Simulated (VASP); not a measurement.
# Au in VASP: further runs

Runs on Au. Level: PBE. Tasks: single point.

Program: VASP 6.6.1. These are calculated values, not measurements. Logs are shortened: lines on timing, memory, paths and dates and some standing lists are left out, and cuts for length are marked.

## Step 1: The cell of the first run

The cell holds a wire or tube with vacuum around it, 2 atoms: a = 11.400 Å, b = 9.300 Å, c = 2.654 Å, α = 90.00°, β = 90.00°, γ = 90.00°.

## Step 2: Single point, PBE, collinear spin

Input file INCAR:

```
SYSTEM = Au
  ALGO = Normal
  EDIFF = 1E-7
  ENCUT = 520
  GGA = PE
  ISIF = 2
  ISMEAR = 0
  ISPIN = 2
  LASPH = .TRUE.
  LCHARG = .FALSE.
  LMAXMIX = 4
  LORBIT = 11
  LREAL = .FALSE.
  LWAVE = .FALSE.
  MAGMOM = 0.5 0.5
  NBANDS = 22
  NELM = 150
  PREC = Accurate
  SIGMA = 0.05
```

Input file KPOINTS:

```
k-points
0
G
  1 1 23
  0 0 0
```

Input file POSCAR:

```
Au
1.0
   11.4000000000      0.0000000000      0.0000000000
    0.0000000000      9.3000000000      0.0000000000
    0.0000000000      0.0000000000      2.6536425446
Au
2
Direct
    0.3944391955      0.5000000000      0.0000000000
    0.6055608045      0.5000000000      0.5000000000
```

Potentials or basis: VASP PAW PBE potentials, release 64 (Au).

On the command line:

```bash
$ cat potpaw_PBE.64/Au/POTCAR > POTCAR
$ mpirun -np 1 vasp_std > vasp.out
```

OUTCAR:

```text
SYSTEM = Au
   EDIFF = 1E-7
   ENCUT = 520
   GGA = PE
   ISIF = 2
   ISMEAR = 0
   ISPIN = 2
   LASPH = .TRUE.
   LORBIT = 11
   LREAL = .FALSE.
   NELM = 150
   PREC = Accurate

 ion  position               nearest neighbor table
   1  0.394  0.500  0.000-   2 2.75   2 2.75
   2  0.606  0.500  0.500-   1 2.75   1 2.75

  LATTYP: Found a simple orthorhombic cell.
 ALAT       =     2.6536425446
 B/A-ratio  =     3.5046167084
 C/A-ratio  =     4.2959817716

  Lattice vectors:

 A1 = (   0.0000000000,   0.0000000000,  -2.6536425446)
 A2 = (   0.0000000000,   9.3000000000,   0.0000000000)
 A3 = (  11.4000000000,   0.0000000000,   0.0000000000)

Analysis of symmetry for initial positions (statically):
=====================================================================
 Subroutine PRICEL returns:
 Original cell was already a primitive cell.

 Routine SETGRP: Setting up the symmetry group for a
 simple orthorhombic supercell.

 Subroutine GETGRP returns: Found  8 space group operations
 (whereof  4 operations were pure point group operations)
 out of a pool of  8 trial point group operations.

The static configuration has the point symmetry C_2v.
 The point group associated with its full space group is D_2h.

Analysis of symmetry for dynamics (positions and initial velocities):
=====================================================================
 Subroutine PRICEL returns:
 Original cell was already a primitive cell.

 Routine SETGRP: Setting up the symmetry group for a
 simple orthorhombic supercell.

 Subroutine GETGRP returns: Found  8 space group operations
 (whereof  4 operations were pure point group operations)
 out of a pool of  8 trial point group operations.

The dynamic configuration has the point symmetry C_2v.
 The point group associated with its full space group is D_2h.

Analysis of structural, dynamic, and magnetic symmetry:
=====================================================================
 Subroutine PRICEL returns:
 Original cell was already a primitive cell.

 Routine SETGRP: Setting up the symmetry group for a
 simple orthorhombic supercell.

 Subroutine GETGRP returns: Found  8 space group operations
 (whereof  4 operations were pure point group operations)
 out of a pool of  8 trial point group operations.

The overall configuration has the point symmetry C_2v.
 The point group associated with its full space group is D_2h.

 Subroutine INISYM returns: Found  8 space group operations
 (whereof  4 operations are pure point group operations),
 and found     1 'primitive' translations

----------------------------------------------------------------------------------------

                                     Primitive cell

  volume of cell :     281.3392

  direct lattice vectors                    reciprocal lattice vectors
    11.400000000  0.000000000  0.000000000     0.087719298  0.000000000  0.000000000
     0.000000000  9.300000000  0.000000000     0.000000000  0.107526882  0.000000000
     0.000000000  0.000000000  2.653642545     0.000000000  0.000000000  0.376840506

  length of vectors
    11.400000000  9.300000000  2.653642545     0.087719298  0.107526882  0.376840506

  position of ions in fractional coordinates (direct lattice)
     0.394439195  0.500000000  0.000000000
     0.605560805  0.500000000  0.500000000

  ion indices of the primitive-cell ions
   primitive index   ion index
                 1           1
                 2           2

----------------------------------------------------------------------------------------

 KPOINTS: k-points

Automatic generation of k-mesh.
 Grid dimensions read from file:
 generate k-points for:    1    1   23

 Generating k-lattice:

  Cartesian coordinates                     Fractional coordinates (reciprocal lattice)
     0.087719298  0.000000000  0.000000000     1.000000000  0.000000000  0.000000000
     0.000000000  0.107526882  0.000000000     0.000000000  1.000000000  0.000000000
     0.000000000  0.000000000  0.016384370     0.000000000  0.000000000  0.043478261

  Length of vectors
     0.087719298  0.107526882  0.016384370

  Shift w.r.t. Gamma in fractional coordinates (k-lattice)
     0.000000000  0.000000000  0.000000000

 Subroutine IBZKPT returns following result:
 ===========================================

 Found     12 irreducible k-points:

 Following reciprocal coordinates:
            Coordinates               Weight
  0.000000  0.000000  0.000000      1.000000
  0.000000  0.000000  0.043478      2.000000
  0.000000  0.000000  0.086957      2.000000
  0.000000  0.000000  0.130435      2.000000
  0.000000  0.000000  0.173913      2.000000
  0.000000  0.000000  0.217391      2.000000
  0.000000  0.000000  0.260870      2.000000
  0.000000  0.000000  0.304348      2.000000
  0.000000  0.000000  0.347826      2.000000
  0.000000  0.000000  0.391304      2.000000
  0.000000  0.000000  0.434783      2.000000
  0.000000  0.000000  0.478261      2.000000
   k-points           NKPTS =     12   k-points in BZ     NKDIM =     12   number of bands    NBANDS=     22
   number of dos      NEDOS =    301   number of ions     NIONS =      2
   total plane-waves  NPLWV = 126000
   dimension x,y,z NGX =    90 NGY =   70 NGZ =   20
   dimension x,y,z NGXF=   180 NGYF=  140 NGZF=   40
   ions per type =               2
   NGX,Y,Z   is equivalent  to a cutoff of  13.12, 12.51, 12.53 a.u.
   NGXF,Y,Z  is equivalent  to a cutoff of  26.25, 25.03, 25.06 a.u.
 SYSTEM =  Au
   PREC   = accura    normal or accurate (medium, high low for compatibility)
   ISTART =      0    job   : 0-new  1-cont  2-samecut
   ICHARG =      2    charge: 1-file 2-atom 10-const
   ISPIN  =      2    spin polarized calculation?
   LNONCOLLINEAR =      F non collinear calculations
   LSORBIT =      F    spin-orbit coupling
   LASPH  =      T    aspherical Exc in radial PAW
   ENCUT  =  520.0 eV  38.22 Ry    6.18 a.u.  21.20 17.29  4.93*2*pi/ulx,y,z
   NELM   =    150;   NELMIN=  2; NELMDL= -5     # of ELM steps
   EDIFF  = 0.1E-06   stopping-criterion for ELM
   LREAL  =      F    real-space projection
   EDIFFG = 0.1E-05   stopping-criterion for IOM
   NSW    =      0    number of steps for IOM
   IBRION =     -1    ionic relax: 0-MD 1-quasi-New 2-CG
   NFREE  =      0    steps in history (QN), initial steepest desc. (CG)
   ISIF   =      2    stress and relaxation
   ISYM   =      2    0-nonsym 1-usesym 2-fastsym
   POTIM  = 0.5000    time-step for ionic-motion
   TEBEG  =    0.0;   TEEND  =   0.0 temperature during run
   PSTRESS=    0.0 pullay stress
   NELECT =      22.0000    total number of electrons
   NUPDOWN=      -1.0000    fix difference up-down
   EMIN   =  10.00;   EMAX   =-10.00  energy-range for DOS
   EFERMI =   0.00;   METHOD = LEGACY
   ISMEAR =     0;   SIGMA  =   0.05  broadening in eV -4-tet -1-fermi 0-gaus
   EFERMI_NEDOS =   21; number of points for ismear=-14 and -15
   IALGO  =     38    algorithm
   IMIX   =      4    mixing-type and parameters
     AMIX     =   0.40;   BMIX     =  1.00
     AMIX_MAG =   1.60;   BMIX_MAG =  1.00
  volume/ion in A,a.u.               =     140.67       949.29
  Fermi-wavevector in a.u.,A,eV,Ry     =   0.700066  1.322933  6.668112  0.490092
  Thomas-Fermi vector in A             =   1.784117
   LORBIT       =     11    0 simple, 1 ext, 2 COOP (PROOUT), +10 PAW based schemes
   GGA     = PE    functional components
   LHFCALC =     F    Hartree Fock is set to
   AEXX    =    0.0000 exact exchange contribution
   IVDW    =     0    specifies the selected vdW correction
   LEPSILON=     F    determine dielectric tensor
   LRPA    =     F    only Hartree local field effects (RPA)
 spin polarized calculation
 Gauss-broadening in eV      SIGMA  =   0.05
  energy-cutoff  :      520.00
  volume of cell :      281.34
 maximum number of plane-waves:      7634
 NGX is ok and might be reduce to    90

 number of electron      22.0000008 magnetization      -0.0000774

 number of electron      22.0000008 magnetization       0.0000109

 Free energy of the ion-electron system (eV)
  ---------------------------------------------------
  ext. energy  EPLUGINS =         0.00000000
  ---------------------------------------------------
  free energy    TOTEN  =        -4.57571579 eV

  energy without entropy =       -4.57326280  energy(sigma->0) =       -4.57448930

 E-fermi :  -3.8543     XC(G=0):  -2.8734

 val. band max:       -3.8542827955   @ k =   0.0000   0.0000   0.1304
 cond. band min:      -3.8542773336   @ k =   0.0000   0.0000   0.1304
 fundamental gap:      0.0000054619
 Fermi energy:        -3.8542800645

 spin component 1

 k-point     1 :       0.0000    0.0000    0.0000
  band No.  band energies     occupation
      1      -9.8752      1.00000
      2      -9.5061      1.00000
      3      -7.4788      1.00000
      4      -7.1117      1.00000
      5      -6.2954      1.00000
      6      -5.9963      1.00000
[... 14 lines left out ...]
     21       3.6194      0.00000
     22       4.9151      0.00000

 k-point     2 :       0.0000    0.0000    0.0435
  band No.  band energies     occupation
      1      -9.8032      1.00000
      2      -9.4351      1.00000
      3      -7.4676      1.00000
      4      -7.1013      1.00000
      5      -6.2799      1.00000
      6      -6.0987      1.00000
[... 14 lines left out ...]
     21       3.6533      0.00000
     22       4.9670      0.00000

 k-point     3 :       0.0000    0.0000    0.0870
  band No.  band energies     occupation
      1      -9.5917      1.00000
      2      -9.2254      1.00000
      3      -7.4341      1.00000
      4      -7.0716      1.00000
      5      -6.3163      1.00000
      6      -6.2342      1.00000
[... 14 lines left out ...]
     21       3.7550      0.00000
     22       5.1208      0.00000
[... 176 lines left out ...]
 k-point    11 :       0.0000    0.0000    0.4348
  band No.  band energies     occupation
      1      -8.4590      1.00000
      2      -8.4070      1.00000
      3      -7.4755      1.00000
      4      -7.4353      1.00000
      5      -5.9094      1.00000
      6      -5.7004      1.00000
[... 14 lines left out ...]
     21       6.9121      0.00000
     22       7.0376      0.00000

 k-point    12 :       0.0000    0.0000    0.4783
  band No.  band energies     occupation
      1      -8.4900      1.00000
      2      -8.4740      1.00000
      3      -7.5217      1.00000
      4      -7.5088      1.00000
      5      -5.8042      1.00000
      6      -5.7083      1.00000
[... 14 lines left out ...]
     21       7.1704      0.00000
     22       7.3301      0.00000
 Fermi energy:        -3.8542800645

 spin component 2

 k-point     1 :       0.0000    0.0000    0.0000
  band No.  band energies     occupation
      1      -9.8752      1.00000
      2      -9.5061      1.00000
      3      -7.4788      1.00000
      4      -7.1116      1.00000
      5      -6.2954      1.00000
      6      -5.9963      1.00000
[... 14 lines left out ...]
     21       3.6194      0.00000
     22       4.9149      0.00000

 k-point     2 :       0.0000    0.0000    0.0435
  band No.  band energies     occupation
      1      -9.8032      1.00000
      2      -9.4351      1.00000
      3      -7.4676      1.00000
      4      -7.1013      1.00000
      5      -6.2799      1.00000
      6      -6.0987      1.00000
[... 14 lines left out ...]
     21       3.6533      0.00000
     22       4.9668      0.00000

 k-point     3 :       0.0000    0.0000    0.0870
  band No.  band energies     occupation
      1      -9.5917      1.00000
      2      -9.2254      1.00000
      3      -7.4341      1.00000
      4      -7.0716      1.00000
      5      -6.3163      1.00000
      6      -6.2342      1.00000
[... 14 lines left out ...]
     21       3.7550      0.00000
     22       5.1206      0.00000
[... 176 lines left out ...]
 k-point    11 :       0.0000    0.0000    0.4348
  band No.  band energies     occupation
      1      -8.4590      1.00000
      2      -8.4070      1.00000
      3      -7.4755      1.00000
      4      -7.4353      1.00000
      5      -5.9094      1.00000
      6      -5.7004      1.00000
[... 14 lines left out ...]
     21       6.9116      0.00000
     22       7.0375      0.00000

 k-point    12 :       0.0000    0.0000    0.4783
  band No.  band energies     occupation
      1      -8.4900      1.00000
      2      -8.4740      1.00000
      3      -7.5217      1.00000
      4      -7.5088      1.00000
      5      -5.8042      1.00000
      6      -5.7083      1.00000
[... 14 lines left out ...]
     21       7.1703      0.00000
     22       7.3300      0.00000

------------------------ aborting loop because EDIFF is reached ----------------------------------------

  FORCE on cell =-STRESS in cart. coord.  units (eV):
  Direction    XX          YY          ZZ          XY          YZ          ZX
  --------------------------------------------------------------------------------------
  -------------------------------------------------------------------------------------
  Total       -0.0132997     -0.0404409     -0.0664265      0.0000000      0.0000000      0.0000000
  in kB       -0.0757394     -0.2303038     -0.3782875      0.0000000      0.0000000      0.0000000
  external PRESSURE =      -0.2281102 kB  Pullay stress =       0.0000000 kB

 VOLUME and BASIS-vectors are now :
 -----------------------------------------------------------------------------
  energy-cutoff  :      520.00
  volume of cell :      281.34
      direct lattice vectors                 reciprocal lattice vectors
    11.400000000  0.000000000  0.000000000     0.087719298  0.000000000  0.000000000
     0.000000000  9.300000000  0.000000000     0.000000000  0.107526882  0.000000000
     0.000000000  0.000000000  2.653642545     0.000000000  0.000000000  0.376840506

 POSITION                                       TOTAL-FORCE (eV/Angst)
 -----------------------------------------------------------------------------------
      4.49661      4.65000      0.00000        -0.000794      0.000000      0.000000
      6.90339      4.65000      1.32682         0.000794      0.000000      0.000000
 -----------------------------------------------------------------------------------
    total drift:                               -0.000000     -0.000000      0.000000

  FREE ENERGIE OF THE ION-ELECTRON SYSTEM (eV)
  ---------------------------------------------------
  free  energy   TOTEN  =        -4.5757157947 eV

  energy  without entropy=       -4.5732627965  energy(sigma->0) =       -4.57448930

 total charge

# of ion       s       p       d       tot
------------------------------------------
    1        0.609   0.176   8.822   9.608
    2        0.609   0.176   8.822   9.608
--------------------------------------------------
tot          1.218   0.352  17.645  19.215

 magnetization (x)

# of ion       s       p       d       tot
------------------------------------------
    1        0.000   0.000   0.000   0.000
    2        0.000   0.000   0.000   0.000
--------------------------------------------------
tot          0.000   0.000   0.000   0.000
```

Wall time 1.8 min (1 thread of Intel Xeon 6975P-C (Granite Rapids), shared host); peak memory 0.47 GiB.

What came out:

| Quantity | Value |
| --- | --- |
| Free energy | -4.5757 eV |
| Band gap on the k mesh | zero (filled and empty bands overlap) |
| Net moment | 0.00 μB per cell |
| Valence electrons inside the program's atomic spheres | Au 9.61 |

Caveat: spin-orbit coupling is left out, which moves the levels of the heavy elements.

## Step 3: Single point, PBE, collinear spin

This run uses another cell than the first one.

Input file INCAR:

```
SYSTEM = Au
PREC = Accurate ; ENCUT = 520
EDIFF = 1E-6 ; ISMEAR = 0
SIGMA = 0.05 ; LREAL = .False.
LASPH = .True. ; NELM = 150
ALGO = Normal ; ISIF = 2
LWAVE = .False. ; LCHARG = .False.
ISPIN = 2 ; MAGMOM = 0.5 0.5
LORBIT = 11 ; LMAXMIX = 4
GGA = PE ; NBANDS = 22
```

Input file KPOINTS:

```
regular mesh
0
Gamma
  1 1 14
  0 0 0
```

Input file POSCAR:

```
Au
1.0
   10.2000000000      0.0000000000      0.0000000000
    0.0000000000      9.3000000000      0.0000000000
    0.0000000000      0.0000000000      4.6813396690
Au
2
Direct
    0.4510584459      0.5000000000      0.0000000000
    0.5489415541      0.5000000000      0.5000000000
```

Potentials or basis: VASP PAW PBE potentials, release 64 (Au).

On the command line:

```bash
$ cat potpaw_PBE.64/Au/POTCAR > POTCAR
$ mpirun -np 1 vasp_std > vasp.out
```

Wall time 2.1 min (1 thread of Intel Xeon 6975P-C (Granite Rapids), shared host); peak memory 0.67 GiB.

Results (log left out):

```yaml
Free_energy: -3.9194 eV
Largest_force: 0.005 eV/Å
Band_gap_on_the_k_mesh: zero (filled and empty bands touch)
Net_moment: 0.00 μB per cell
Valence_electrons_inside_the_program's_atomic_spheres: Au 9.60
```

Forces in eV/Å, atoms in the order of the input:
```
Au  -0.005  0.000  0.000
Au   0.005  0.000  0.000
```

Levels at points of the mesh, in eV from the Fermi level:
Spin up:
| k point | band 7 | band 8 | band 9 | band 10 | band 11 | band 12 | band 13 | band 14 | band 15 | band 16 |
| --- | --- | --- | --- | --- | --- | --- | --- | --- | --- | --- |
| (0.00, 0.00, 0.00) | -1.81 | -1.77 | -1.47 | -1.09 | -0.72 | 2.44 | 3.62 | 5.21 | 5.65 | 6.19 |
| (0.00, 0.00, 0.50) | -1.26 | -1.26 | -0.99 | -0.99 | 0.00 | 0.00 | 5.00 | 5.00 | 5.85 | 5.85 |
Spin down:
```
           k point  band 7  band 8  band 9  band 10  band 11  band 12  band 13  band 14  band 15  band 16
(0.00, 0.00, 0.00)   -1.81   -1.77   -1.47    -1.09    -0.72     2.44     3.62     5.21     5.65     6.19
(0.00, 0.00, 0.50)   -1.26   -1.26   -0.99    -0.99     0.00     0.00     5.00     5.00     5.85     5.85
```

Caveat: spin-orbit coupling is left out, which moves the levels of the heavy elements.

## Step 4: Single point, PBE, collinear spin

This run uses another cell than the first one.

Input file INCAR:

```
  PREC = Accurate
  ENCUT = 520
  EDIFF = 1E-6
  ISMEAR = 0
  SIGMA = 0.05
  LREAL = False
  LASPH = True
  NELM = 150
  ALGO = Normal
  ISIF = 2
  LWAVE = False
  LCHARG = True
  ISPIN = 2
  MAGMOM = 0.5 0.5
  LORBIT = 11
  LMAXMIX = 4
  GGA = PE
  LELF = True
  LVHAR = True
  NBANDS = 22
```

Input file KPOINTS:

```
regular mesh
0
Gamma
  1 1 23
```

Input file POSCAR:

```
Au
1.0
   11.4000000000      0.0000000000      0.0000000000
    0.0000000000      9.3000000000      0.0000000000
    0.0000000000      0.0000000000      2.8049795282
Au
2
Direct
    0.3955444565      0.5000000000      0.0000000000
    0.6044555435      0.5000000000      0.5000000000
```

On the command line:

```bash
$ cat potpaw_PBE.64/Au/POTCAR > POTCAR
$ mpirun -np 1 vasp_std > vasp.out
```

Wall time 1.8 min (1 thread of Intel Xeon 6975P-C (Granite Rapids), shared host); peak memory 0.54 GiB.

Results (log left out):

| Property | Result |
| --- | --- |
| Free energy | -4.4585 eV |
| Largest force | 0.158 eV/Å |
| Band gap on the k mesh | zero (filled and empty bands overlap) |
| Net moment | 0.00 μB per cell |
| Valence electrons inside the program's atomic spheres | Au 9.55 |

Forces on the atoms (eV/Å):
```
Au   0.158  0.000  0.000
Au  -0.158  0.000  0.000
```

Levels at points of the mesh, in eV from the Fermi level:
Spin up:
```tsv
k point	band 8	band 9	band 10	band 11	band 12	band 13	band 14	band 15
(0.00, 0.00, 0.00)	-1.78	-1.52	-1.24	-0.85	-0.40	2.64	3.01	4.99
```
Spin down:
| k point | band 9 | band 10 | band 11 | band 12 | band 13 | band 14 |
| --- | --- | --- | --- | --- | --- | --- |
| (0.00, 0.00, 0.00) | -1.52 | -1.24 | -0.85 | -0.40 | 2.63 | 3.01 |

Caveat: spin-orbit coupling is left out, which moves the levels of the heavy elements.

## Step 5: The runs side by side

| cell | k mesh | gap on the mesh (eV) | moment (μB) |
| --- | --- | --- | --- |
| a = 11.400, b = 9.300, c = 2.654 Å, 2 atoms, atomic positions A | 1 × 1 × 23 | none | 0.00 |
| a = 10.200, b = 9.300, c = 4.681 Å, 2 atoms, atomic positions B | 1 × 1 × 14 | none | 0.00 |
| a = 11.400, b = 9.300, c = 2.805 Å, 2 atoms, atomic positions C | 1 × 1 × 23 | none | 0.00 |

Alike in all rows: task single point; level PBE; potentials or basis VASP PAW PBE potentials, release 64 (Au); spin collinear; cutoff (eV) 520; smearing gaussian 0.05 eV.

Caveats: spin-orbit coupling is left out, which moves the levels of the heavy elements.

Absolute energies hang on the potentials; compare differences alone.

The gap in the log of VASP goes by the Fermi energy; the results here count the filled bands.